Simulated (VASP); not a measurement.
# BAs in VASP: single point with PBEsol+D3(BJ)

Aim: the single point of BAs with PBEsol+D3(BJ).

Everything below comes from runs of VASP 6.6.1. Logs are shortened: lines on timing, memory, paths and dates and some standing lists are left out, and cuts for length are marked.

## Step 1: The cell of the first run

The cell holds a slab with vacuum, 2 atoms: a = 3.350 Å, b = 3.350 Å, c = 21.680 Å, α = 90.00°, β = 90.00°, γ = 120.00°.

## Step 2: Single point, PBEsol+D3(BJ)

The input, INCAR:

```
SYSTEM = BAs
ALGO     = Normal         ! electronic algorithm
DIPOL    = 0.5 0.5 0.669
EDIFF    = 1E-6           ! SCF threshold, eV
ENCUT    = 420            ! plane-wave cutoff, eV
GGA      = PS             ! functional
GGA_COMPAT= .FALSE.      
IDIPOL   = 3            
ISIF     = 2              ! what is computed and relaxed
ISMEAR   = 0              ! smearing method
IVDW     = 12             ! dispersion correction
LASPH    = .TRUE.         ! aspherical terms in the spheres
LCHARG   = .FALSE.        ! write CHGCAR
LDIPOL   = .TRUE.       
LREAL    = .FALSE.        ! projectors in reciprocal space
LWAVE    = .FALSE.        ! write WAVECAR
NBANDS   = 11             ! bands
NELM     = 120            ! most SCF steps
NELMDL   = -8           
PREC     = Accurate       ! precision mode
SIGMA    = 0.04           ! smearing width, eV
```

The input, KPOINTS:

```
k-points
0
G
  12 12 1
  0 0 0
```

The input, POSCAR:

```
BAs
1.0
    3.3499583702      0.0000000000      0.0000000000
   -1.6749791851      2.9011490502      0.0000000000
    0.0000000000      0.0000000000     21.6800000000
B As
1 1
Direct
    0.3333333333      0.6666666667      0.6693234389
    0.6666666667      0.3333333333      0.6681524589
```

Potentials or basis: VASP PAW PBE potentials, release 64 (B, As).

Launch:

```
$ cat potpaw_PBE.64/B/POTCAR potpaw_PBE.64/As/POTCAR > POTCAR
$ mpirun -np 1 vasp_std > vasp.out
```

OUTCAR:

```text
SYSTEM = BAs
   EDIFF = 1E-6
   ENCUT = 420
   GGA = PS
   ISIF = 2
   ISMEAR = 0
   IVDW = 12
   LASPH = .TRUE.
   LREAL = .FALSE.
   NELM = 120
   NELMDL = -8
   PREC = Accurate
 IVDW          = 12

 ion  position               nearest neighbor table
   1  0.333  0.667  0.669-   2 1.93   2 1.93   2 1.93
   2  0.667  0.333  0.668-   1 1.93   1 1.93   1 1.93

  LATTYP: Found a hexagonal cell.
 ALAT       =     3.3499583702
 C/A-ratio  =     6.4717222139

  Lattice vectors:

 A1 = (   3.3499583702,   0.0000000000,   0.0000000000)
 A2 = (  -1.6749791851,   2.9011490502,   0.0000000000)
 A3 = (   0.0000000000,   0.0000000000,  21.6800000000)

Analysis of symmetry for initial positions (statically):
=====================================================================
 Subroutine PRICEL returns:
 Original cell was already a primitive cell.

 Routine SETGRP: Setting up the symmetry group for a
 hexagonal supercell.

 Subroutine GETGRP returns: Found  6 space group operations
 (whereof  6 operations were pure point group operations)
 out of a pool of 24 trial point group operations.

The static configuration has the point symmetry C_3v.

Analysis of symmetry for dynamics (positions and initial velocities):
=====================================================================
 Subroutine PRICEL returns:
 Original cell was already a primitive cell.

 Routine SETGRP: Setting up the symmetry group for a
 hexagonal supercell.

 Subroutine GETGRP returns: Found  6 space group operations
 (whereof  6 operations were pure point group operations)
 out of a pool of 24 trial point group operations.

The dynamic configuration has the point symmetry C_3v.

 Subroutine INISYM returns: Found  6 space group operations
 (whereof  6 operations are pure point group operations),
 and found     1 'primitive' translations

----------------------------------------------------------------------------------------

                                     Primitive cell

  volume of cell :     210.7020

  direct lattice vectors                    reciprocal lattice vectors
     3.349958370  0.000000000  0.000000000     0.298511172  0.172345506  0.000000000
    -1.674979185  2.901149050  0.000000000     0.000000000  0.344691011  0.000000000
     0.000000000  0.000000000 21.680000000     0.000000000  0.000000000  0.046125461

  length of vectors
     3.349958370  3.349958370 21.680000000     0.344691011  0.344691011  0.046125461

  position of ions in fractional coordinates (direct lattice)
     0.333333333  0.666666667  0.669323439
     0.666666667  0.333333333  0.668152459

  ion indices of the primitive-cell ions
   primitive index   ion index
                 1           1
                 2           2

----------------------------------------------------------------------------------------

 KPOINTS: k-points

Automatic generation of k-mesh.
 Grid dimensions read from file:
 generate k-points for:   12   12    1

 Generating k-lattice:

  Cartesian coordinates                     Fractional coordinates (reciprocal lattice)
     0.024875931  0.014362125  0.000000000     0.083333333  0.000000000  0.000000000
     0.000000000  0.028724251  0.000000000     0.000000000  0.083333333  0.000000000
     0.000000000  0.000000000  0.046125461     0.000000000  0.000000000  1.000000000

  Length of vectors
     0.028724251  0.028724251  0.046125461

  Shift w.r.t. Gamma in fractional coordinates (k-lattice)
     0.000000000  0.000000000  0.000000000

 Subroutine IBZKPT returns following result:
 ===========================================

 Found     19 irreducible k-points:

 Following reciprocal coordinates:
            Coordinates               Weight
  0.000000  0.000000  0.000000      1.000000
  0.083333  0.000000  0.000000      6.000000
  0.166667  0.000000  0.000000      6.000000
  0.250000  0.000000  0.000000      6.000000
  0.333333  0.000000  0.000000      6.000000
  0.416667  0.000000  0.000000      6.000000
[... 11 lines left out ...]
  0.333333  0.250000  0.000000     12.000000
  0.333333  0.333333  0.000000      2.000000
   k-points           NKPTS =     19   k-points in BZ     NKDIM =     19   number of bands    NBANDS=     11
   number of dos      NEDOS =    301   number of ions     NIONS =      2
   total plane-waves  NPLWV =  86400
   dimension x,y,z NGX =    24 NGY =   24 NGZ =  150
   dimension x,y,z NGXF=    48 NGYF=   48 NGZF=  300
   ions per type =               1   1
   NGX,Y,Z   is equivalent  to a cutoff of  11.91, 11.91, 11.50 a.u.
   NGXF,Y,Z  is equivalent  to a cutoff of  23.82, 23.82, 23.00 a.u.
 SYSTEM =  BAs
   PREC   = accura    normal or accurate (medium, high low for compatibility)
   ISTART =      0    job   : 0-new  1-cont  2-samecut
   ICHARG =      2    charge: 1-file 2-atom 10-const
   ISPIN  =      1    spin polarized calculation?
   LNONCOLLINEAR =      F non collinear calculations
   LSORBIT =      F    spin-orbit coupling
   LASPH  =      T    aspherical Exc in radial PAW
   ENCUT  =  420.0 eV  30.87 Ry    5.56 a.u.   5.60  5.60 36.23*2*pi/ulx,y,z
   NELM   =    120;   NELMIN=  2; NELMDL= -8     # of ELM steps
   EDIFF  = 0.1E-05   stopping-criterion for ELM
   LREAL  =      F    real-space projection
[... 7 lines left out ...]
   TEBEG  =    0.0;   TEEND  =   0.0 temperature during run
   PSTRESS=    0.0 pullay stress
   NELECT =       8.0000    total number of electrons
   NUPDOWN=      -1.0000    fix difference up-down
   EMIN   =  10.00;   EMAX   =-10.00  energy-range for DOS
   EFERMI =   0.00;   METHOD = LEGACY
   ISMEAR =     0;   SIGMA  =   0.04  broadening in eV -4-tet -1-fermi 0-gaus
   EFERMI_NEDOS =   21; number of points for ismear=-14 and -15
   IALGO  =     38    algorithm
   IMIX   =      4    mixing-type and parameters
     AMIX     =   0.40;   BMIX     =  1.00
     AMIX_MAG =   1.60;   BMIX_MAG =  1.00
  volume/ion in A,a.u.               =     105.35       710.94
  Fermi-wavevector in a.u.,A,eV,Ry     =   0.550235  1.039794  4.119287  0.302759
  Thomas-Fermi vector in A             =   1.581715
   LORBIT       =      0    0 simple, 1 ext, 2 COOP (PROOUT), +10 PAW based schemes
   GGA     = PS    functional components
   LHFCALC =     F    Hartree Fock is set to
   AEXX    =    0.0000 exact exchange contribution
   IVDW    =    12    specifies the selected vdW correction
   LEPSILON=     F    determine dielectric tensor
   LRPA    =     F    only Hartree local field effects (RPA)
 non-spin polarized calculation
 Gauss-broadening in eV      SIGMA  =   0.04
  energy-cutoff  :      420.00
  volume of cell :      210.70
 maximum number of plane-waves:      4165
 NGX is ok and might be reduce to    24
   NGX = 11   NGY = 11   NGZ = 73

 dipolmoment           0.000000      0.000000     -0.000001 electrons x Angstroem

 number of electron       7.9999999 magnetization

 dipolmoment           0.000000      0.000000      0.001223 electrons x Angstroem

 Free energy of the ion-electron system (eV)
  ---------------------------------------------------
  ext. energy  EPLUGINS =         0.00000000
  ---------------------------------------------------
  free energy    TOTEN  =       -11.24534178 eV

  energy without entropy =      -11.24534178  energy(sigma->0) =      -11.24534178

 E-fermi :  -3.3211     XC(G=0):  -2.0011

 val. band max:       -3.5636270038   @ k =   0.3333   0.3333   0.0000
 cond. band min:      -2.8349683354   @ k =   0.3333   0.3333   0.0000
 fundamental gap:      0.7286586684
 Fermi energy:        -3.3210748697

 k-point     1 :       0.0000    0.0000    0.0000
  band No.  band energies     occupation
      1     -17.5418      2.00000
      2      -7.6311      2.00000
      3      -5.0449      2.00000
      4      -5.0449      2.00000
      5       0.1260      0.00000
      6       0.6190      0.00000
      7       1.1828      0.00000
      8       1.3314      0.00000
      9       1.3314      0.00000
     10       1.4713      0.00000
     11       2.2817      0.00000

 k-point     2 :       0.0833    0.0000    0.0000
  band No.  band energies     occupation
      1     -17.4431      2.00000
      2      -7.5192      2.00000
      3      -5.6801      2.00000
      4      -5.2652      2.00000
      5       0.2448      0.00000
      6       0.6416      0.00000
      7       1.3027      0.00000
      8       1.5880      0.00000
      9       1.7188      0.00000
     10       1.7666      0.00000
     11       2.3989      0.00000

 k-point     3 :       0.1667    0.0000    0.0000
  band No.  band energies     occupation
      1     -17.1503      2.00000
      2      -7.1866      2.00000
      3      -7.0762      2.00000
      4      -5.7734      2.00000
      5       0.2313      0.00000
      6       0.6201      0.00000
      7       1.6533      0.00000
      8       1.9627      0.00000
      9       2.5785      0.00000
     10       2.8765      0.00000
     11       2.9137      0.00000

 k-point     4 :       0.2500    0.0000    0.0000
  band No.  band energies     occupation
      1     -16.6761      2.00000
      2      -8.6541      2.00000
      3      -6.6442      2.00000
      4      -6.3296      2.00000
      5      -0.2501      0.00000
      6       1.1453      0.00000
      7       1.2950      0.00000
      8       2.3052      0.00000
      9       2.5826      0.00000
     10       3.3977      0.00000
     11       3.6524      0.00000
[... 169 lines left out ...]
 k-point    17 :       0.2500    0.2500    0.0000
  band No.  band energies     occupation
      1     -15.2057      2.00000
      2     -10.9001      2.00000
      3      -8.8575      2.00000
      4      -4.8466      2.00000
      5      -1.4725      0.00000
      6       2.2854      0.00000
      7       3.2943      0.00000
      8       3.4488      0.00000
      9       4.0383      0.00000
     10       4.7649      0.00000
     11       4.8156      0.00000

 k-point    18 :       0.3333    0.2500    0.0000
  band No.  band energies     occupation
      1     -14.7301      2.00000
      2     -11.4459      2.00000
      3      -9.3198      2.00000
      4      -4.0799      2.00000
      5      -2.3457      0.00000
      6       2.5416      0.00000
      7       3.0748      0.00000
      8       4.2901      0.00000
      9       5.1330      0.00000
     10       5.8558      0.00000
     11       6.0469      0.00000

 k-point    19 :       0.3333    0.3333    0.0000
  band No.  band energies     occupation
      1     -14.5402      2.00000
      2     -11.4908      2.00000
      3      -9.7166      2.00000
      4      -3.5636      2.00000
      5      -2.8350      0.00000
      6       2.7626      0.00000
      7       3.2336      0.00000
      8       4.9472      0.00000
      9       5.7492      0.00000
     10       6.1580      0.00000
     11       6.6337      0.00000

------------------------ aborting loop because EDIFF is reached ----------------------------------------

 vacuum level on the upper side and lower side of the slab       (xc-potential included)         0.002        -0.020

 Edisp (eV)   -0.18437

 E8    (eV) :    -0.1179

  FORCE on cell =-STRESS in cart. coord.  units (eV):
  Direction    XX          YY          ZZ          XY          YZ          ZX
  --------------------------------------------------------------------------------------
  -------------------------------------------------------------------------------------
  Total       0.44123     0.44123    -0.00794     0.00000     0.00000     0.00000
  in kB       3.35508     3.35508    -0.06035     0.00000     0.00000     0.00000
  external pressure =        2.22 kB  Pullay stress =        0.00 kB

 VOLUME and BASIS-vectors are now :
 -----------------------------------------------------------------------------
  energy-cutoff  :      420.00
  volume of cell :      210.70
      direct lattice vectors                 reciprocal lattice vectors
     3.349958370  0.000000000  0.000000000     0.298511172  0.172345506  0.000000000
    -1.674979185  2.901149050  0.000000000     0.000000000  0.344691011  0.000000000
     0.000000000  0.000000000 21.680000000     0.000000000  0.000000000  0.046125461

 POSITION                                       TOTAL-FORCE (eV/Angst)
 -----------------------------------------------------------------------------------
     -0.00000      1.93410     14.51093         0.000000     -0.000000     -0.031771
      1.67498      0.96705     14.48555        -0.000000      0.000000      0.031771
 -----------------------------------------------------------------------------------
    total drift:                                0.000000     -0.000000     -0.000043

  FREE ENERGIE OF THE ION-ELECTRON SYSTEM (eV)
  ---------------------------------------------------
  free  energy   TOTEN  =       -11.4297074219 eV

  energy  without entropy=      -11.4297074219  energy(sigma->0) =      -11.42970742

 vacuum level on the upper side and lower side of the slab         1.374         1.351
```

Wall time 55 s (1 thread of Intel Xeon (Emerald Rapids), shared host); peak memory 0.28 GiB.

Results:

- Free energy: -11.4297 eV
- Largest force: 0.032 eV/Å
- Band gap on the k mesh: 0.73 eV
- Dispersion energy per atom: -0.092 eV

Forces on the atoms (eV/Å):
```
B    0.000  0.000 -0.032
As   0.000  0.000  0.032
```

Caveat: semilocal functionals underestimate gaps, and a narrow one can read as zero; the PAW data sets were made with another functional, which shifts forces and pressure a little.
